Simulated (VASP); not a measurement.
Set up this calculation in VASP 6.6.1, as the native input.

| Item | Value |
| --- | --- |
| Task | single point |
| Functional | PBE |
| Potentials or basis | VASP PAW PBE potentials, release 64 (P, Ga_d, As) |
| Cutoff | 520 eV |
| k mesh | 4 × 4 × 4 |
| Occupations | fermi-dirac, width 0.02 eV |
| Spin | no spin polarisation |
| Dipole correction | no |
| Further INCAR settings | ALGO = Normal; EDIFF = 1e-07; NBANDS = 46 |

The structure of Ga4As3P lies in POSCAR:

```
Ga4As3P
1.0
    5.6828431726      0.0000000000      0.0000000000
    0.0000000000      5.6828431726      0.0000000000
    0.0000000000      0.0000000000      5.6828431726
P Ga As
1 4 3
Direct
    0.0000000000      0.0000000000      0.0000000000
    0.7546177519      0.7546177519      0.7546177519
    0.2453822481      0.2453822481      0.7546177519
    0.2453822481      0.7546177519      0.2453822481
    0.7546177519      0.2453822481      0.2453822481
    0.5000000000      0.5000000000      0.0000000000
    0.5000000000      0.0000000000      0.5000000000
    0.0000000000      0.5000000000      0.5000000000
```

These files were run (other wordings do the same):

INCAR

```
SYSTEM = Ga4As3P
PREC     = Accurate       ! precision mode
ENCUT    = 520            ! plane-wave cutoff, eV
EDIFF    = 1E-7           ! SCF threshold, eV
ISMEAR   = -1             ! smearing method
SIGMA    = 0.02           ! smearing width, eV
LREAL    = .FALSE.        ! projectors in reciprocal space
LASPH    = .TRUE.         ! aspherical terms in the spheres
NELM     = 80             ! most SCF steps
ALGO     = Normal         ! electronic algorithm
ISIF     = 2              ! what is computed and relaxed
LWAVE    = .FALSE.        ! write WAVECAR
LCHARG   = .FALSE.        ! write CHGCAR
GGA      = PE             ! functional
NBANDS   = 46             ! bands
```

KPOINTS

```
regular mesh
0
G
  4 4 4
  0 0 0
```

Potentials or basis: VASP PAW PBE potentials, release 64 (P, Ga_d, As).

The run is started by

```console
$ cat potpaw_PBE.64/P/POTCAR potpaw_PBE.64/Ga_d/POTCAR potpaw_PBE.64/As/POTCAR > POTCAR
$ mpirun -np 1 vasp_std > vasp.out
```

Results of the run:

| Property | Result |
| --- | --- |
| Pressure | 0.1 GPa |
| Largest force | 0.012 eV/Å |
| Band gap on the k mesh | 0.49 eV |

Caveat: semilocal functionals underestimate gaps, and a narrow one can read as zero.

It took 47 s on 1 thread of Intel(R) Xeon(R) 6975P-C (Granite Rapids), with other jobs on the host, peak memory 0.28 GiB.
